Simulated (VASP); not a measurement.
# As (R-3m) in VASP: further runs

The runs below take As through relaxation of cell and atoms, with PBE+D4, PBEsol+D3(BJ), PBEsol+D4, RPBE+D3(BJ), RPBE+D4.

All numbers are computed with VASP 6.6.1; they aren't measurements. Logs are shortened: lines on timing, memory, paths and dates and some standing lists are left out, and cuts for length are marked.

## 1. The cell of the first run

It takes space group R-3m (No. 166, trigonal). Conventional cell: a = 3.762 Å, b = 3.762 Å, c = 10.542 Å, α = 90.00°, β = 90.00°, γ = 120.00°. Within 3.3 Å of As (site symmetry 3m) lie 6 As at 2.51 to 3.14 Å.

## 2. Relaxation of cell and atoms, PBE+D4

The input, INCAR:

```
SYSTEM = As
ALGO = Normal ; EDIFF = 1E-6
EDIFFG = -0.01 ; ENCUT = 600
GGA = PE ; IBRION = 2
ISIF = 3 ; ISMEAR = -1
IVDW = 13 ; LASPH = .TRUE.
LCHARG = .FALSE. ; LREAL = .FALSE.
LWAVE = .FALSE. ; NELM = 60
NSW = 60 ; PREC = Accurate
SIGMA = 0.05
```

The input, KPOINTS:

```
k-points
0
G
  9 9 9
  0 0 0
```

The input, POSCAR:

```
As
1.0
    1.8807968987      1.0858785957      3.5140619945
   -1.8807968987      1.0858785957      3.5140619945
    0.0000000000     -2.1717571915      3.5140619945
As
2
Direct
    0.2260000000      0.2260000000      0.2260000000
    0.7740000000      0.7740000000      0.7740000000
```

Potentials or basis: VASP PAW PBE potentials, release 64 (As).

Launch:

```bash
$ cat potpaw_PBE.64/As/POTCAR > POTCAR
$ mpirun -np 1 vasp_std > vasp.out
```

OUTCAR:

```text
SYSTEM = As
   EDIFF = 1E-6
   EDIFFG = -0.01
   ENCUT = 600
   GGA = PE
   IBRION = 2
   ISIF = 3
   ISMEAR = -1
   IVDW = 13
   LASPH = .TRUE.
   LREAL = .FALSE.
   NELM = 60
   NSW = 60
   PREC = Accurate

 ion  position               nearest neighbor table
   1  0.226  0.226  0.226-   2 2.51   2 2.51   2 2.51
   2  0.774  0.774  0.774-   1 2.51   1 2.51   1 2.51

  LATTYP: Found a trigonal (rhomboedric) cell.
 ALAT       =     4.1310000000
 COS(alpha) =     0.5854247172

  Lattice vectors:

 A1 = (   1.8807968987,   1.0858785957,   3.5140619945)
 A2 = (  -1.8807968987,   1.0858785957,   3.5140619945)
 A3 = (   0.0000000000,  -2.1717571915,   3.5140619945)

Analysis of symmetry for initial positions (statically):
=====================================================================
 Subroutine PRICEL returns:
 Original cell was already a primitive cell.

 Routine SETGRP: Setting up the symmetry group for a
 trigonal (rhombohedral) supercell.

 Subroutine GETGRP returns: Found 12 space group operations
 (whereof 12 operations were pure point group operations)
 out of a pool of 12 trial point group operations.

The static configuration has the point symmetry D_3d.

Analysis of symmetry for dynamics (positions and initial velocities):
=====================================================================
 Subroutine PRICEL returns:
 Original cell was already a primitive cell.

 Routine SETGRP: Setting up the symmetry group for a
 trigonal (rhombohedral) supercell.

 Subroutine GETGRP returns: Found 12 space group operations
 (whereof 12 operations were pure point group operations)
 out of a pool of 12 trial point group operations.

The dynamic configuration has the point symmetry D_3d.

 Subroutine INISYM returns: Found 12 space group operations
 (whereof 12 operations are pure point group operations),
 and found     1 'primitive' translations

----------------------------------------------------------------------------------------

                                     Primitive cell

  volume of cell :      43.0610

  direct lattice vectors                    reciprocal lattice vectors
     1.880796899  1.085878596  3.514061995     0.265844760  0.153485544  0.094856987
    -1.880796899  1.085878596  3.514061995    -0.265844760  0.153485544  0.094856987
     0.000000000 -2.171757191  3.514061995     0.000000000 -0.306971087  0.094856987

  length of vectors
     4.131000000  4.131000000  4.131000000     0.321292852  0.321292852  0.321292852

  position of ions in fractional coordinates (direct lattice)
     0.226000000  0.226000000  0.226000000
     0.774000000  0.774000000  0.774000000

  ion indices of the primitive-cell ions
   primitive index   ion index
                 1           1
[... 89 lines left out ...]
   EFERMI_NEDOS =   21; number of points for ismear=-14 and -15
   IALGO  =     38    algorithm
   IMIX   =      4    mixing-type and parameters
     AMIX     =   0.40;   BMIX     =  1.00
     AMIX_MAG =   1.60;   BMIX_MAG =  1.00
  volume/ion in A,a.u.               =      21.53       145.29
  Fermi-wavevector in a.u.,A,eV,Ry     =   1.006268  1.901570 13.776916  1.012575
  Thomas-Fermi vector in A             =   2.138999
   LORBIT       =      0    0 simple, 1 ext, 2 COOP (PROOUT), +10 PAW based schemes
   GGA     = PE    functional components
   LHFCALC =     F    Hartree Fock is set to
   AEXX    =    0.0000 exact exchange contribution
   IVDW    =    13    specifies the selected vdW correction
   LEPSILON=     F    determine dielectric tensor
   LRPA    =     F    only Hartree local field effects (RPA)
 conjugate gradient relaxation of ions
 non-spin polarized calculation
  energy-cutoff  :      600.00
  volume of cell :       43.06
 maximum number of plane-waves:      1461
 NGX is ok and might be reduce to    36
   NGX = 17   NGY = 17   NGZ = 17

--------------------------------------- Ionic step        1  -------------------------------------------

 number of electron      10.0000000 magnetization

 Free energy of the ion-electron system (eV)
  ---------------------------------------------------
  ext. energy  EPLUGINS =         0.00000000
  ---------------------------------------------------
  free energy    TOTEN  =        -9.32270287 eV

  energy without entropy =       -9.32121014  energy(sigma->0) =       -9.32195651

------------------------ aborting loop because EDIFF is reached ----------------------------------------

  DFT-D4 for vdW energy calculation

  Edisp (eV):   -0.90255
[... 105 lines left out ...]
  FREE ENERGIE OF THE ION-ELECTRON SYSTEM (eV)
  ---------------------------------------------------
  free  energy   TOTEN  =       -10.2355246613 eV

  energy  without entropy=      -10.2340330338  energy(sigma->0) =      -10.23477885

 E-fermi :   5.5021     XC(G=0):  -9.9980

 val. band max:        5.4930265807   @ k =   0.4444   0.3333   0.3333
 cond. band min:       5.7405607219   @ k =   0.4444   0.1111   0.1111
 fundamental gap:      0.2475341411
 Fermi energy:         5.5021432132

 k-point     1 :       0.0000    0.0000    0.0000
  band No.  band energies     occupation
      1      -9.5032      2.00000
      2      -0.3142      2.00000
      3       2.9398      2.00000
      4       3.5268      2.00000
      5       3.5268      2.00000
      6       7.3822      0.00000
      7       8.4774      0.00000
      8       8.4774      0.00000
      9      12.2171      0.00000
[... 265 lines left out ...]
 k-point    24 :       0.4444    0.4444   -0.0000
  band No.  band energies     occupation
      1      -6.9002      2.00000
      2      -3.9607      2.00000
      3      -0.4644      2.00000
      4       1.2900      2.00000
      5       1.4419      2.00000
      6       7.1314      0.00000
      7      10.8504      0.00000
      8      12.0945      0.00000
      9      12.3089      0.00000

 [... further k-points ...]

[... ionic steps 4 to 10 ...]

--------------------------------------- Ionic step       11  -------------------------------------------

 number of electron      10.0000000 magnetization

------------------------ aborting loop because EDIFF is reached ----------------------------------------
[... 75 lines left out ...]
--------------------------------------- Ionic step       13  -------------------------------------------

 number of electron      10.0000000 magnetization

 Free energy of the ion-electron system (eV)
  ---------------------------------------------------
  ext. energy  EPLUGINS =         0.00000000
  ---------------------------------------------------
  free energy    TOTEN  =        -9.32157844 eV

  energy without entropy =       -9.32031096  energy(sigma->0) =       -9.32094470

 E-fermi :   5.7083     XC(G=0): -10.1207

 val. band max:        5.6456762238   @ k =   0.3333   0.2222   0.2222
 cond. band min:       5.7479586309   @ k =   0.4444  -0.0000  -0.0000
 fundamental gap:      0.1022824072
 Fermi energy:         5.7083394599

 k-point     1 :       0.0000    0.0000    0.0000
  band No.  band energies     occupation
      1      -9.3831      2.00000
      2       0.1374      2.00000
      3       3.3588      2.00000
      4       3.6402      2.00000
      5       3.6402      2.00000
      6       7.8463      0.00000
      7       8.8506      0.00000
      8       8.8506      0.00000
      9      12.1998      0.00000
[... 309 lines left out ...]
  FREE ENERGIE OF THE ION-ELECTRON SYSTEM (eV)
  ---------------------------------------------------
  free  energy   TOTEN  =       -10.2488201012 eV

  energy  without entropy=      -10.2475526116  energy(sigma->0) =      -10.24818636

 reached required accuracy - stopping structural energy minimisation
```

OSZICAR:

```text
N       E                     dE             d eps       ncg     rms          rms(c)
DAV:   1     0.346888861871E+02    0.34689E+02   -0.46821E+03  1530   0.104E+03
DAV:   2    -0.797390073622E+01   -0.42663E+02   -0.41437E+02  2359   0.128E+02
DAV:   3    -0.933289088952E+01   -0.13590E+01   -0.13479E+01  1716   0.284E+01
DAV:   4    -0.934105443390E+01   -0.81635E-02   -0.81599E-02  1882   0.225E+00
[... 82 lines left out ...]
       N       E                     dE             d eps       ncg     rms          rms(c)
DAV:   1    -0.932164207990E+01    0.17353E-02   -0.21526E-03  1592   0.275E-01    0.389E-02
DAV:   2    -0.932159732941E+01    0.44750E-04   -0.42209E-05  1564   0.489E-02    0.217E-02
DAV:   3    -0.932157853458E+01    0.18795E-04   -0.49958E-05  1593   0.405E-02    0.491E-03
DAV:   4    -0.932157844499E+01    0.89592E-07   -0.27563E-07   815   0.492E-03
  13 F= -.10248820E+02 E0= -.10248186E+02  d E =-.108403E-04
```

CONTCAR:

```text
As
   1.00000000000000
     1.8951992115670975    1.0941937749114523    3.3654321351394034
    -1.8951992115670975    1.0941937749114523    3.3654321351394034
     0.0000000000000000   -2.1883875499193706    3.3654321351380778
  As
     2
Direct
     0.2304045353829081    0.2304045353829081    0.2304045353829082
     0.7695954646170919    0.7695954646170919    0.7695954646170918

  0.00000000E+00  0.00000000E+00  0.00000000E+00
  0.00000000E+00  0.00000000E+00  0.00000000E+00
```

It took 2.9 min on 1 thread of Intel Xeon Platinum 8488C (Sapphire Rapids), shared host; peak memory 0.23 GiB.

Results:

```yaml
Free_energy: -10.2488 eV
Relaxed_volume: 20.94 Å³/atom
Relaxed_cell: a = 4.014 Å, b = 4.014 Å, c = 4.014 Å, α = 56.34°, β = 56.34°, γ = 56.34°
Space_group_after_relaxing_to_0.05_Å: R-3m (No. 166)
Energy_gained_by_relaxing: 11.8 meV/atom
Ionic_steps: 13
Pressure_after_relaxing: 0.0 GPa
Band_gap_on_the_k_mesh: 0.10 eV, indirect (least direct gap 0.60 eV)
Dispersion_energy_per_atom: -0.464 eV
```

Forces in eV/Å, atoms in the order of the input:
```
As   0.000  0.000  0.002
As   0.000  0.000 -0.002
```

The path:
```csv
step,energy change (eV),largest force (eV/Å),pressure (GPa),volume (Å³)
1,0.0000,0.4832,0.84,43.06
2,-0.0094,0.0278,-1.64,43.77
3,-0.0103,0.0842,-1.09,43.60
4,-0.0163,0.0280,-0.50,42.91
5,-0.0189,0.0262,0.18,42.20
6,-0.0190,0.0365,0.33,42.06
7,-0.0226,0.0428,0.15,41.89
8,-0.0234,0.0462,0.06,41.79
9,-0.0234,0.0468,0.04,41.77
10,-0.0236,0.0004,0.08,41.83
11,-0.0236,0.0049,0.11,41.83
12,-0.0235,0.0048,-0.14,41.96
13,-0.0236,0.0021,0.02,41.87
```

Final structure:
```
CELL_PARAMETERS angstrom
1.89520 1.09419 3.36543
-1.89520 1.09419 3.36543
0.00000 -2.18839 3.36543
ATOMIC_POSITIONS crystal
As 0.23040 0.23040 0.23040
As 0.76960 0.76960 0.76960
```

A k mesh can miss the band edges.

## 3. Relaxation of cell and atoms, PBEsol+D3(BJ)

The input, INCAR:

```
PREC = Accurate
ENCUT = 600
EDIFF = 1E-7
ISMEAR = -1
SIGMA = 0.05
LREAL = F
LASPH = T
NELM = 80
ALGO = Normal
ISIF = 3
LWAVE = F
LCHARG = F
GGA = PS
IVDW = 12
IBRION = 2
NSW = 60
EDIFFG = -0.01
```

The input, KPOINTS:

```
Automatic mesh
0
Gamma
  9 9 9
```

POSCAR is that of step 2.

Potentials or basis: VASP PAW PBE potentials, release 64 (As).

Launch:

```bash
$ cat potpaw_PBE.64/As/POTCAR > POTCAR
$ mpirun -np 1 vasp_std > vasp.out
```

Wall time 4.7 min (1 thread of Intel Xeon Platinum 8488C (Sapphire Rapids), shared host); peak memory 0.23 GiB.

Results (log left out):

| Property | Result |
| --- | --- |
| Free energy | -11.0023 eV |
| Relaxed volume | 19.87 Å³/atom |
| Relaxed cell | a = 3.913 Å, b = 3.913 Å, c = 3.913 Å, α = 57.29°, β = 57.29°, γ = 57.29° |
| Space group after relaxing (to 0.05 Å) | R-3m (No. 166) |
| Energy gained by relaxing | 31.6 meV/atom |
| Ionic steps | 14 |
| Pressure after relaxing | 0.0 GPa |
| Band gap on the k mesh | zero (filled and empty bands overlap) |
| Dispersion energy per atom | -0.398 eV |

Step by step:
```tsv
step	energy change (eV)	largest force (eV/Å)	pressure (GPa)	volume (Å³)
1	0.0000	0.4353	-2.08	43.06
2	-0.0299	0.3557	-0.06	41.34
3	-0.0364	0.3279	1.54	40.18
4	-0.0532	0.0483	-0.15	40.13
5	-0.0542	0.1602	-0.64	40.11
6	-0.0610	0.1080	-0.01	39.65
7	-0.0620	0.0840	0.31	39.44
8	-0.0620	0.0804	0.35	39.41
9	-0.0629	0.0580	-0.06	39.66
10	-0.0630	0.0485	-0.22	39.75
11	-0.0631	0.0218	0.15	39.67
12	-0.0631	0.0020	0.02	39.70
13	-0.0632	0.0013	0.02	39.71
14	-0.0632	0.0001	0.02	39.74
```

Final structure:
```
As
1.0
     1.87603    1.08312    3.25919
    -1.87603    1.08312    3.25919
     0.00000   -2.16625    3.25919
As
2
Direct
  0.23265 0.23265 0.23265
  0.76735 0.76735 0.76735
```

Levels at points of the mesh, in eV from the Fermi level:
| k point | band 1 | band 2 | band 3 | band 4 | band 5 | band 6 | band 7 | band 8 | band 9 |
| --- | --- | --- | --- | --- | --- | --- | --- | --- | --- |
| (0.00, 0.00, 0.00) | -15.54 | -5.26 | -2.42 | -2.20 | -2.20 | 2.40 | 3.31 | 3.31 | 6.19 |

Caveat: the PAW data sets were made with another functional, which shifts forces and pressure a little; pairwise dispersion overbinds metals, which lowers pressure and volume.

## 4. Relaxation of cell and atoms, PBEsol+D4

The input, INCAR:

```
PREC = Accurate
ENCUT = 600
EDIFF = 1E-6
ISMEAR = -1
SIGMA = 0.05
LREAL = False
LASPH = True
NELM = 80
ALGO = Normal
ISIF = 3
LWAVE = False
LCHARG = False
GGA = PS
IVDW = 13
IBRION = 2
NSW = 60
EDIFFG = -0.01
```

KPOINTS is that of step 3.

POSCAR is that of step 3.

Launch:

```bash
$ cat potpaw_PBE.64/As/POTCAR > POTCAR
$ mpirun -np 1 vasp_std > vasp.out
```

Wall time 2.6 min (1 thread of Intel Xeon Platinum 8488C (Sapphire Rapids), shared host); peak memory 0.22 GiB.

Results (log left out):

* Free energy: -10.7622 eV
* Relaxed volume: 20.21 Å³/atom
* Relaxed cell: a = 3.944 Å, b = 3.944 Å, c = 3.944 Å, α = 57.04°, β = 57.04°, γ = 57.04°
* Space group after relaxing (to 0.05 Å): R-3m (No. 166)
* Energy gained by relaxing: 22.0 meV/atom
* Ionic steps: 8
* Pressure after relaxing: 0.0 GPa
* Largest force after relaxing: 0.009 eV/Å
* Band gap on the k mesh: 0.04 eV, indirect (least direct gap 0.58 eV)
* Dispersion energy per atom: -0.272 eV

Forces on the atoms (eV/Å):
```
As   0.000  0.000 -0.009
As   0.000  0.000  0.009
```

Step by step:
| step | energy change (eV) | largest force (eV/Å) | pressure (GPa) | volume (Å³) |
| --- | --- | --- | --- | --- |
| 1 | 0.0000 | 0.4372 | -1.11 | 43.06 |
| 2 | -0.0201 | 0.2222 | -0.60 | 42.14 |
| 3 | -0.0302 | 0.0063 | 0.17 | 40.95 |
| 4 | -0.0394 | 0.0415 | -0.13 | 40.81 |
| 5 | -0.0436 | 0.0585 | -0.40 | 40.66 |
| 6 | -0.0437 | 0.0608 | -0.45 | 40.63 |
| 7 | -0.0430 | 0.0763 | 0.81 | 40.09 |
| 8 | -0.0440 | 0.0094 | 0.01 | 40.43 |

Final structure:
```cif
data_structure
_symmetry_space_group_name_H-M 'P 1'
_symmetry_Int_Tables_number 1
_cell_length_a 3.9441
_cell_length_b 3.9441
_cell_length_c 3.9441
_cell_angle_alpha 57.044
_cell_angle_beta 57.044
_cell_angle_gamma 57.044
_cell_volume 40.43
loop_
_atom_site_label
_atom_site_type_symbol
_atom_site_fract_x
_atom_site_fract_y
_atom_site_fract_z
_atom_site_occupancy
As1 As 0.23195 0.23195 0.23195 1
As2 As 0.76805 0.76805 0.76805 1
```

Levels at points of the mesh, in eV from the valence-band top:
```csv
k point,band 3,band 4,band 5,band 6,band 7,band 8
"(0.00, 0.00, 0.00)",-2.34,-2.11,-2.11,2.36,3.30,3.30
```

Caveat: the PAW data sets were made with another functional, which shifts forces and pressure a little.

(Part 1 of 2 ends here.)
